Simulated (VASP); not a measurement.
Wanted: the native input for a VASP 6.6.1 run.

* Task: single point
* Functional: r2SCAN
* Potentials or basis: VASP PAW PBE potentials, release 64 (Mg, Se)
* Cutoff: 660 eV
* k mesh: 8 × 8 × 8
* Occupations: gaussian, width 0.05 eV
* Spin: no spin polarisation
* Dipole correction: no
* Further INCAR settings: ALGO = Normal; EDIFF = 1e-06; NBANDS = 11

MgSe:

```
CELL_PARAMETERS angstrom
0.00000 2.72550 2.72550
2.72550 0.00000 2.72550
2.72550 2.72550 0.00000
ATOMIC_POSITIONS crystal
Mg 0.00000 0.00000 0.00000
Se 0.45184 0.45184 0.54816
```

This cell differs from its parent crystal: all Se atoms moved +0.263 Å, as atom 2 towards its neighbour atom 1 (Mg) at 2.725 Å.

One way to write it, as run:

POSCAR

```
MgSe
1.0
    0.0000000000      2.7255000000      2.7255000000
    2.7255000000      0.0000000000      2.7255000000
    2.7255000000      2.7255000000      0.0000000000
Mg Se
1 1
Direct
    0.0000000000      0.0000000000      0.0000000000
    0.4518436984      0.4518436984      0.5481563016
```

INCAR.step1

```
SYSTEM = MgSe
PREC = Accurate ; ENCUT = 660
ISMEAR = 0 ; SIGMA = 0.05
LREAL = .FALSE. ; LASPH = .TRUE.
NELM = 120 ; NBANDS = 11
GGA = PE ; ALGO = Normal
EDIFF = 1E-5 ; LWAVE = .TRUE.
LCHARG = .FALSE. ; GGA_COMPAT = .FALSE.
```

INCAR.step2

```
SYSTEM = MgSe
PREC = Accurate ; ENCUT = 660
EDIFF = 1E-6 ; ISMEAR = 0
SIGMA = 0.05 ; LREAL = .FALSE.
LASPH = .TRUE. ; NELM = 120
ALGO = Normal ; ISIF = 2
LWAVE = .FALSE. ; LCHARG = .FALSE.
METAGGA = R2SCAN ; LMIXTAU = .TRUE.
NBANDS = 11 ; ISTART = 1
GGA_COMPAT = .FALSE.
```

KPOINTS

```
Automatic mesh
0
G
  8 8 8
  0 0 0
```

Potentials or basis: VASP PAW PBE potentials, release 64 (Mg, Se).

The run is started by

```console
$ cat potpaw_PBE.64/Mg/POTCAR potpaw_PBE.64/Se/POTCAR > POTCAR
$ cp INCAR.step1 INCAR
$ mpirun -np 1 vasp_std > vasp.out
$ cp INCAR.step2 INCAR
$ mpirun -np 1 vasp_std > vasp.out
```

It gave:

```json
{
  "Pressure": "2.4 GPa",
  "Largest force": "0.903 eV/Å",
  "Band gap on the k mesh": "2.49 eV, indirect (least direct gap 3.49 eV)"
}
```

Caveat: the cell differs from its parent crystal (all Se atoms moved +0.263 Å, as atom 2 towards its neighbour atom 1 (Mg) at 2.725 Å); the PAW data sets were made with another functional, which shifts forces and pressure a little.

It took 69 s on 1 thread of Intel(R) Xeon(R) Platinum 8559C (Emerald Rapids) (shared host), peak memory 0.21 GiB.
